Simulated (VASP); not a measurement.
Set up this calculation in VASP 6.6.1, as the native input.

```yaml
Task: electric field gradients
Functional: PBE
Potentials_or_basis: VASP PAW PBE potentials, release 64 (Ge_d)
Cutoff: 410 eV
k_mesh: 10 × 10 × 10
Occupations: fermi-dirac, width 0.05 eV
Spin: no spin polarisation
Dipole_correction: no
Further_INCAR_settings: ALGO = Normal; EDIFF = 1e-08; NBANDS = 21
```

The structure of Ge lies in POSCAR:

```
Ge
1.0
    0.0000000000      2.8853454000      2.8287700000
    2.8853454000      0.0000000000      2.8287700000
    2.8853454000      2.8853454000      0.0000000000
Ge
2
Direct
    0.5000000000      0.5000000000      0.5000000000
    0.7500000000      0.7500000000      0.7500000000
```

This cell differs from its parent crystal: equal xx and yy strain of +2 %.

These files were run (other wordings do the same):

INCAR

```
SYSTEM = Ge
PREC     = Accurate       ! precision mode
ENCUT    = 410            ! plane-wave cutoff, eV
EDIFF    = 1E-8           ! SCF threshold, eV
ISMEAR   = -1             ! smearing method
SIGMA    = 0.05           ! smearing width, eV
LREAL    = .False.        ! projectors in reciprocal space
LASPH    = .True.         ! aspherical terms in the spheres
NELM     = 120            ! most SCF steps
ALGO     = Normal         ! electronic algorithm
ISIF     = 2              ! what is computed and relaxed
LWAVE    = .False.        ! write WAVECAR
LCHARG   = .False.        ! write CHGCAR
GGA      = PE             ! functional
LEFG     = .True.       
NBANDS   = 21             ! bands
GGA_COMPAT= .False.
```

KPOINTS

```
Automatic mesh
0
Gamma
  10 10 10
  0 0 0
```

Potentials or basis: VASP PAW PBE potentials, release 64 (Ge_d).

Command:

```bash
$ cat potpaw_PBE.64/Ge_d/POTCAR > POTCAR
$ mpirun -np 1 vasp_std > vasp.out
```

It gave:

| Property | Result |
| --- | --- |
| Pressure | 0.5 GPa |
| Band gap on the k mesh | 0.11 eV (least direct gap 0.15 eV) |
| Largest electric field gradient by atom | Ge +1.2 V/Å² |

Caveat: the cell differs from its parent crystal (equal xx and yy strain of +2 %); without QUAD_EFG the Cq values of the log hold for a quadrupole moment of 1 mb, not for the nuclei.

It took 70 s on 1 thread of Intel Xeon 8259CL (shared host), peak memory 0.19 GiB.
